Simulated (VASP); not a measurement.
Runs of VASP 6.6.1 on Ni. The structure is that of space group Im-3m (No. 229), or close to it. The cells are those of the table. This isn't the form of Ni at room conditions, which is fcc.

| task | level | potentials or basis | cell | k mesh | cutoff (eV) | screening parameter | gap on the mesh (eV) | pressure (GPa) | moment (μB) |
| --- | --- | --- | --- | --- | --- | --- | --- | --- | --- |
| single point | HSE06 | VASP PAW PBE potentials, release 64 (Ni) | a = 2.444 Å, angles 109.5°, 1 atom | 8 × 8 × 8 | 520 | 0.2079 1/Å | none | -4.2 | 0.78 |
| single point | HSE06 | VASP PAW PBE potentials, release 64 (Ni) | a = 2.428 Å, angles 109.5°, 1 atom | 8 × 8 × 8 | 520 | 0.2079 1/Å | none | -0.8 | 0.78 |
| single point | PBE0 | VASP PAW PBE potentials, release 64 (Ni) | a = 2.428 Å, angles 109.5°, 1 atom | 8 × 8 × 8 | 520 | - | none | -4.0 | 0.63 |
| single point | PBEsol-based global hybrid with 25 % exact exchange | VASP PAW PBE potentials, release 64 (Ni_sv_GW) | a = 2.397 Å, angles 109.5°, 1 atom | 7 × 7 × 7 | 510 | - | none | (b) | 0.53 |
| single point | PBE0 | VASP PAW PBE potentials, release 64 (Ni) | a = 2.444 Å, angles 109.5°, 1 atom | 8 × 8 × 8 | 520 | - | none | (a) | 0.63 |
| relaxation of cell and atoms | HSE06 | VASP PAW PBE potentials, release 64 (Ni) | relaxed from a = 2.397 Å, angles 109.5°, 1 atom | 7 × 7 × 7 | 600 | 0.2079 1/Å | none | 0.0 | 0.86 |

Alike in all rows: spin collinear, ferromagnetic start; smearing fermi-dirac 0.05 eV.

Problem. Fill in the values left out.

Solution. (a) -7.2; (b) -10.8.

Caveats: all runs use coarse meshes; the PAW data sets were made with another functional, which shifts forces and pressure a little.

A gap of «none» marks levels without a gap at the run's occupations.

The runs don't all hold the same shells in valence.

Time and hardware: 6 timed runs behind this took 21 min to 2.8 h of wall time each (median 38 min), on 1 to 2 MPI ranks of various AMD EPYC and Intel Xeon processors. Among them: PBE0 single point (2 runs), 21 to 36 min each on 1 to 2 MPI ranks; HSE06 single point (2 runs), 23 to 40 min each on 1 to 2 MPI ranks; HSE06 cell relaxation, 2.8 h on one MPI rank. Launch command of the longest: `mpirun -np 1 vasp_std > vasp.out`. This isn't a like-for-like benchmark. The hosts were shared with other jobs.
